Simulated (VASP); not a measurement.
# TiO2 (P4_2/mnm) in VASP: further runs

Runs on TiO2. Level: r2SCAN+rVV10. Tasks: single point.

Program: VASP 6.6.1. These are calculated values, not measurements. Logs are shortened: lines on timing, memory, paths and dates and some standing lists are left out, and cuts for length are marked.

## 1. The cell of the first run

Symmetry: P4_2/mnm, No. 136, tetragonal system. The conventional cell has a = 4.585 Å, b = 4.585 Å, c = 2.952 Å, α = 90.00°, β = 90.00°, γ = 90.00°. Ti (site symmetry mmm) has 6 O at 1.95 to 1.97 Å within 2.6 Å. Within 2.6 Å of O (site symmetry m2m) lie 3 Ti at 1.95 to 1.97 Å and 1 O at 2.54 Å.

## 2. Single point, r2SCAN+rVV10

File POSCAR:

```
TiO2
1.0
    4.5846750867      0.0000000000      0.0000000000
    0.0000000000      4.5846750867      0.0000000000
    0.0000000000      0.0000000000      2.9519183870
Ti O
2 4
Direct
    0.0000000000      0.0000000000      0.0000000000
    0.5000000000      0.5000000000      0.5000000000
    0.3042881723      0.3042881723      0.0000000000
    0.6957118277      0.6957118277      0.0000000000
    0.1957118277      0.8042881723      0.5000000000
    0.8042881723      0.1957118277      0.5000000000
```

File INCAR.step1:

```
SYSTEM = TiO2
ALGO = Normal
EDIFF = 1E-5
ENCUT = 660
GGA = PE
GGA_COMPAT = .FALSE.
ISMEAR = 0
LASPH = .TRUE.
LCHARG = .FALSE.
LREAL = .FALSE.
LWAVE = .TRUE.
NBANDS = 33
NELM = 120
PREC = Accurate
SIGMA = 0.02
```

File INCAR.step2:

```
SYSTEM = TiO2
ALGO = Normal
BPARAM = 11.95
CPARAM = 0.0093
EDIFF = 1E-6
ENCUT = 660
GGA_COMPAT = .FALSE.
ISIF = 2
ISMEAR = 0
ISTART = 1
IVDW_NL = 2
LASPH = .TRUE.
LCHARG = .FALSE.
LMIXTAU = .TRUE.
LREAL = .FALSE.
LUSE_VDW = .TRUE.
LWAVE = .FALSE.
METAGGA = R2SCAN
NBANDS = 33
NELM = 120
PREC = Accurate
SIGMA = 0.02
```

File KPOINTS:

```
k-points
0
G
  6 6 10
  0 0 0
```

Potentials or basis: VASP PAW PBE potentials, release 64 (Ti_sv, O).

The run is started by

```bash
cat potpaw_PBE.64/Ti_sv/POTCAR potpaw_PBE.64/O/POTCAR > POTCAR
cp INCAR.step1 INCAR
mpirun -np 1 vasp_std > vasp.out
cp INCAR.step2 INCAR
mpirun -np 1 vasp_std > vasp.out
```

OUTCAR:

```text
SYSTEM = TiO2
   BPARAM = 11.95
   EDIFF = 1E-6
   ENCUT = 660
   ISIF = 2
   ISMEAR = 0
   ISTART = 1
   IVDW_NL = 2
   LASPH = .TRUE.
   LREAL = .FALSE.
   METAGGA = R2SCAN
   NELM = 120
   PREC = Accurate

 ion  position               nearest neighbor table
   1  0.000  0.000  0.000-   5 1.95   6 1.95   5 1.95   6 1.95   3 1.97   4 1.97
   2  0.500  0.500  0.500-   3 1.95   4 1.95   3 1.95   4 1.95   5 1.97   6 1.97
   3  0.304  0.304  0.000-   2 1.95   2 1.95   1 1.97
   4  0.696  0.696  0.000-   2 1.95   2 1.95   1 1.97
   5  0.196  0.804  0.500-   1 1.95   1 1.95   2 1.97
   6  0.804  0.196  0.500-   1 1.95   1 1.95   2 1.97

  LATTYP: Found a simple tetragonal cell.
 ALAT       =     4.5846750867
 C/A-ratio  =     0.6438664314

  Lattice vectors:

 A1 = (   4.5846750867,   0.0000000000,   0.0000000000)
 A2 = (   0.0000000000,   4.5846750867,   0.0000000000)
 A3 = (   0.0000000000,   0.0000000000,   2.9519183870)

Analysis of symmetry for initial positions (statically):
=====================================================================
 Subroutine PRICEL returns:
 Original cell was already a primitive cell.

 Routine SETGRP: Setting up the symmetry group for a
 simple tetragonal supercell.

 Subroutine GETGRP returns: Found 16 space group operations
 (whereof  8 operations were pure point group operations)
 out of a pool of 16 trial point group operations.

The static configuration has the point symmetry D_2h.
 The point group associated with its full space group is D_4h.

Analysis of symmetry for dynamics (positions and initial velocities):
=====================================================================
 Subroutine PRICEL returns:
 Original cell was already a primitive cell.

 Routine SETGRP: Setting up the symmetry group for a
 simple tetragonal supercell.

 Subroutine GETGRP returns: Found 16 space group operations
 (whereof  8 operations were pure point group operations)
 out of a pool of 16 trial point group operations.

The dynamic configuration has the point symmetry D_2h.
 The point group associated with its full space group is D_4h.

 Subroutine INISYM returns: Found 16 space group operations
 (whereof  8 operations are pure point group operations),
 and found     1 'primitive' translations

----------------------------------------------------------------------------------------

                                     Primitive cell

  volume of cell :      62.0471

  direct lattice vectors                    reciprocal lattice vectors
     4.584675087  0.000000000  0.000000000     0.218117965  0.000000000  0.000000000
     0.000000000  4.584675087  0.000000000     0.000000000  0.218117965  0.000000000
     0.000000000  0.000000000  2.951918387     0.000000000  0.000000000  0.338762753

  length of vectors
     4.584675087  4.584675087  2.951918387     0.218117965  0.218117965  0.338762753

  position of ions in fractional coordinates (direct lattice)
     0.000000000  0.000000000  0.000000000
     0.500000000  0.500000000  0.500000000
     0.304288172  0.304288172  0.000000000
     0.695711828  0.695711828  0.000000000
     0.195711828  0.804288172  0.500000000
     0.804288172  0.195711828  0.500000000

  ion indices of the primitive-cell ions
   primitive index   ion index
                 1           1
                 2           2
                 3           3
                 4           4
                 5           5
                 6           6

----------------------------------------------------------------------------------------

 KPOINTS: k-points

Automatic generation of k-mesh.
 Grid dimensions read from file:
 generate k-points for:    6    6   10

 Generating k-lattice:

  Cartesian coordinates                     Fractional coordinates (reciprocal lattice)
     0.036352994  0.000000000  0.000000000     0.166666667  0.000000000  0.000000000
     0.000000000  0.036352994  0.000000000     0.000000000  0.166666667  0.000000000
     0.000000000  0.000000000  0.033876275     0.000000000  0.000000000  0.100000000

  Length of vectors
     0.036352994  0.036352994  0.033876275

  Shift w.r.t. Gamma in fractional coordinates (k-lattice)
     0.000000000  0.000000000  0.000000000

 Subroutine IBZKPT returns following result:
 ===========================================

 Found     60 irreducible k-points:

 Following reciprocal coordinates:
            Coordinates               Weight
  0.000000  0.000000  0.000000      1.000000
  0.166667  0.000000  0.000000      4.000000
  0.333333  0.000000  0.000000      4.000000
  0.500000  0.000000  0.000000      2.000000
  0.166667  0.166667  0.000000      4.000000
  0.333333  0.166667  0.000000      8.000000
[... 16 lines left out ...]
  0.333333  0.000000  0.200000      8.000000
  0.500000  0.000000  0.200000      4.000000
 [... further k-points ...]
   k-points           NKPTS =     60   k-points in BZ     NKDIM =     60   number of bands    NBANDS=     33
   number of dos      NEDOS =    301   number of ions     NIONS =      6
   total plane-waves  NPLWV =  44800
   dimension x,y,z NGX =    40 NGY =   40 NGZ =   28
   dimension x,y,z NGXF=    80 NGYF=   80 NGZF=   56
   ions per type =               2   4
   NGX,Y,Z   is equivalent  to a cutoff of  14.50, 14.50, 15.77 a.u.
   NGXF,Y,Z  is equivalent  to a cutoff of  29.01, 29.01, 31.54 a.u.
 SYSTEM =  TiO2
   PREC   = accura    normal or accurate (medium, high low for compatibility)
   ISTART =      1    job   : 0-new  1-cont  2-samecut
   ICHARG =      0    charge: 1-file 2-atom 10-const
   ISPIN  =      1    spin polarized calculation?
   LNONCOLLINEAR =      F non collinear calculations
   LSORBIT =      F    spin-orbit coupling
   LASPH  =      T    aspherical Exc in radial PAW
   ENCUT  =  660.0 eV  48.51 Ry    6.96 a.u.   9.60  9.60  6.18*2*pi/ulx,y,z
   NELM   =    120;   NELMIN=  2; NELMDL=  0     # of ELM steps
   EDIFF  = 0.1E-05   stopping-criterion for ELM
   LREAL  =      F    real-space projection
[... 7 lines left out ...]
   TEBEG  =    0.0;   TEEND  =   0.0 temperature during run
   PSTRESS=    0.0 pullay stress
   NELECT =      48.0000    total number of electrons
   NUPDOWN=      -1.0000    fix difference up-down
   EMIN   =  10.00;   EMAX   =-10.00  energy-range for DOS
   EFERMI =   0.00;   METHOD = LEGACY
   ISMEAR =     0;   SIGMA  =   0.02  broadening in eV -4-tet -1-fermi 0-gaus
   EFERMI_NEDOS =   21; number of points for ismear=-14 and -15
   IALGO  =     38    algorithm
   IMIX   =      4    mixing-type and parameters
     AMIX     =   0.40;   BMIX     =  1.00
     AMIX_MAG =   1.60;   BMIX_MAG =  1.00
  volume/ion in A,a.u.               =      10.34        69.79
  Fermi-wavevector in a.u.,A,eV,Ry     =   1.502847  2.839969 30.729424  2.258549
  Thomas-Fermi vector in A             =   2.614034
   LORBIT       =      0    0 simple, 1 ext, 2 COOP (PROOUT), +10 PAW based schemes
   METAGGA = R2SCAN    functional components
   LHFCALC =     F    Hartree Fock is set to
   AEXX    =    0.0000 exact exchange contribution
   IVDW_NL    =     2    kernel type
   BPARAM     =11.9500
   IVDW    =     0    specifies the selected vdW correction
   LEPSILON=     F    determine dielectric tensor
   LRPA    =     F    only Hartree local field effects (RPA)
 non-spin polarized calculation
 Gauss-broadening in eV      SIGMA  =   0.02
  energy-cutoff  :      660.00
  volume of cell :       62.05
 maximum number of plane-waves:      2432
 NGX is ok and might be reduce to    40
   NGX = 19   NGY = 19   NGZ = 13

 number of electron      48.0000002 magnetization

 Free energy of the ion-electron system (eV)
  ---------------------------------------------------
  ext. energy  EPLUGINS =         0.00000000
  ---------------------------------------------------
  free energy    TOTEN  =       -68.59511246 eV

  energy without entropy =      -68.59511246  energy(sigma->0) =      -68.59511246

 E-fermi :   4.8139     XC(G=0): -12.2535

 val. band max:        4.6065761110   @ k =   0.0000   0.0000   0.0000
 cond. band min:       6.8336790877   @ k =   0.0000   0.0000   0.0000
 fundamental gap:      2.2271029767
 Fermi energy:         4.8138608427

 k-point     1 :       0.0000    0.0000    0.0000
  band No.  band energies     occupation
      1     -54.5129      2.00000
      2     -54.4943      2.00000
      3     -29.7889      2.00000
      4     -29.7889      2.00000
      5     -29.6061      2.00000
      6     -29.6061      2.00000
[... 25 lines left out ...]
     32      11.6240      0.00000
     33      11.6240      0.00000

 k-point     2 :       0.1667    0.0000    0.0000
  band No.  band energies     occupation
      1     -54.5116      2.00000
      2     -54.4955      2.00000
      3     -29.7789      2.00000
      4     -29.7780      2.00000
      5     -29.6181      2.00000
      6     -29.6172      2.00000
[... 25 lines left out ...]
     32      11.5226      0.00000
     33      11.5440      0.00000

 k-point     3 :       0.3333    0.0000    0.0000
  band No.  band energies     occupation
      1     -54.5082      2.00000
      2     -54.4989      2.00000
      3     -29.7524      2.00000
      4     -29.7500      2.00000
      5     -29.6485      2.00000
      6     -29.6460      2.00000
[... 25 lines left out ...]
     32      11.3183      0.00000
     33      11.3598      0.00000

 k-point     4 :       0.5000    0.0000    0.0000
  band No.  band energies     occupation
      1     -54.5035      2.00000
      2     -54.5035      2.00000
      3     -29.7285      2.00000
      4     -29.7285      2.00000
      5     -29.6711      2.00000
      6     -29.6711      2.00000
[... 673 lines left out ...]
     32      10.9065      0.00000
     33      11.1065      0.00000

 k-point    23 :       0.3333    0.0000    0.2000
  band No.  band energies     occupation
      1     -54.4929      2.00000
      2     -54.4853      2.00000
      3     -29.7538      2.00000
      4     -29.7324      2.00000
      5     -29.7054      2.00000
      6     -29.6900      2.00000
[... 25 lines left out ...]
     32      10.4987      0.00000
     33      11.1164      0.00000

 k-point    24 :       0.5000    0.0000    0.2000
  band No.  band energies     occupation
      1     -54.4891      2.00000
      2     -54.4891      2.00000
      3     -29.7449      2.00000
      4     -29.7449      2.00000
      5     -29.6848      2.00000
      6     -29.6848      2.00000
[... 25 lines left out ...]
     32      10.3035      0.00000
     33      11.5407      0.00000

 [... further k-points ...]
[... 5 lines left out ...]
  --------------------------------------------------------------------------------------
  -------------------------------------------------------------------------------------
  Total        0.2733825      0.2733825      0.5167397      0.0000000      0.0000000      0.0000000
  in kB        7.0592715      7.0592715     13.3432292      0.0000000      0.0000000      0.0000000
  external PRESSURE =       9.1539241 kB  Pullay stress =       0.0000000 kB

 VOLUME and BASIS-vectors are now :
 -----------------------------------------------------------------------------
  energy-cutoff  :      660.00
  volume of cell :       62.05
      direct lattice vectors                 reciprocal lattice vectors
     4.584675087  0.000000000  0.000000000     0.218117965  0.000000000  0.000000000
     0.000000000  4.584675087  0.000000000     0.000000000  0.218117965  0.000000000
     0.000000000  0.000000000  2.951918387     0.000000000  0.000000000  0.338762753

 POSITION                                       TOTAL-FORCE (eV/Angst)
 -----------------------------------------------------------------------------------
      0.00000      0.00000      0.00000        -0.000000     -0.000000      0.000000
      2.29234      2.29234      1.47596        -0.000000     -0.000000      0.000000
      1.39506      1.39506      0.00000        -0.016926     -0.016926      0.000000
      3.18961      3.18961      0.00000         0.016926      0.016926     -0.000000
      0.89728      3.68740      1.47596         0.016926     -0.016926      0.000000
      3.68740      0.89728      1.47596        -0.016926      0.016926      0.000000
 -----------------------------------------------------------------------------------
    total drift:                                0.000000     -0.000000     -0.000000

  FREE ENERGIE OF THE ION-ELECTRON SYSTEM (eV)
  ---------------------------------------------------
  free  energy   TOTEN  =       -68.5951124625 eV

  energy  without entropy=      -68.5951124625  energy(sigma->0) =      -68.59511246
```

It took 23 min on 1 thread of Oxide Virtual Turin-like, shared host; peak memory 0.44 GiB.

Results:

```
Free energy            : -68.5951 eV
Pressure               : 0.9 GPa
Largest force          : 0.024 eV/Å
Band gap on the k mesh : 2.23 eV
```

Forces in eV/Å, atoms in the order of the input:
```
Ti   0.000  0.000  0.000
Ti   0.000  0.000  0.000
O   -0.017 -0.017  0.000
O    0.017  0.017  0.000
O    0.017 -0.017  0.000
O   -0.017  0.017  0.000
```

Caveat: the PAW data sets were made with another functional, which shifts forces and pressure a little.

## 3. Single point, r2SCAN+rVV10

POSCAR is that of step 2.

File INCAR.step1:

```
ALGO = Normal
EDIFF = 1E-5
ENCUT = 660
GGA = PE
GGA_COMPAT = F
ISMEAR = 0
LASPH = T
LCHARG = F
LREAL = F
LWAVE = T
NBANDS = 33
NELM = 120
PREC = Accurate
SIGMA = 0.02
```

File INCAR.step2:

```
ALGO = Normal
BPARAM = 11.95
CPARAM = 0.0093
EDIFF = 1E-6
ENCUT = 660
GGA_COMPAT = F
ISIF = 2
ISMEAR = 0
ISTART = 1
IVDW_NL = 2
LASPH = T
LCHARG = F
LMIXTAU = T
LREAL = F
LUSE_VDW = T
LWAVE = F
METAGGA = R2SCAN
NBANDS = 33
NELM = 120
PREC = Accurate
SIGMA = 0.02
```

File KPOINTS:

```
k-points
0
Gamma
  6 6 10
```

Potentials or basis: VASP PAW PBE potentials, release 64 (Ti_sv, O).

The run is started by

```bash
cat potpaw_PBE.64/Ti_sv/POTCAR potpaw_PBE.64/O/POTCAR > POTCAR
cp INCAR.step1 INCAR
mpirun -np 1 vasp_std > vasp.out
cp INCAR.step2 INCAR
mpirun -np 1 vasp_std > vasp.out
```

It took 20 min on 1 thread of Oxide Virtual Turin-like, shared host; peak memory 0.44 GiB.

It converged, with:

| Item | Value |
| --- | --- |
| Free energy | -68.5951 eV |
| Pressure | 0.9 GPa |
| Largest force | 0.024 eV/Å |
| Band gap on the k mesh | 2.23 eV |

Forces in eV/Å, atoms in the order of the input:
```
Ti   0.000  0.000  0.000
Ti   0.000  0.000  0.000
O   -0.017 -0.017  0.000
O    0.017  0.017  0.000
O    0.017 -0.017  0.000
O   -0.017  0.017  0.000
```

Stress tensor (GPa, compression positive):
```
0.71 0.00 0.00
0.00 0.71 0.00
0.00 0.00 1.33
```

Levels at points of the mesh, in eV from the valence-band top:
| k point | band 20 | band 21 | band 22 | band 23 | band 24 | band 25 | band 26 | band 27 | band 28 | band 29 |
| --- | --- | --- | --- | --- | --- | --- | --- | --- | --- | --- |
| (0.00, 0.00, 0.00) | -2.11 | -0.78 | -0.50 | -0.50 | 0.00 | 2.23 | 2.55 | 2.79 | 2.89 | 2.89 |
| (0.50, 0.00, 0.00) | -3.19 | -1.73 | -1.73 | -0.78 | -0.78 | 2.92 | 2.92 | 3.43 | 3.43 | 3.97 |
| (0.50, 0.50, 0.00) | -2.24 | -1.40 | -1.40 | -1.14 | -1.14 | 2.26 | 2.26 | 2.91 | 2.91 | 4.23 |
| (0.00, 0.00, 0.50) | -2.90 | -2.46 | -2.46 | -1.50 | -1.50 | 3.36 | 3.36 | 3.60 | 3.60 | 4.06 |
| (0.50, 0.00, 0.50) | -2.50 | -2.09 | -2.09 | -1.11 | -1.11 | 2.29 | 2.29 | 3.63 | 3.63 | 4.31 |
| (0.50, 0.50, 0.50) | -2.87 | -1.34 | -1.34 | -0.72 | -0.72 | 2.98 | 2.98 | 3.60 | 3.60 | 3.65 |

Caveat: the PAW data sets were made with another functional, which shifts forces and pressure a little.
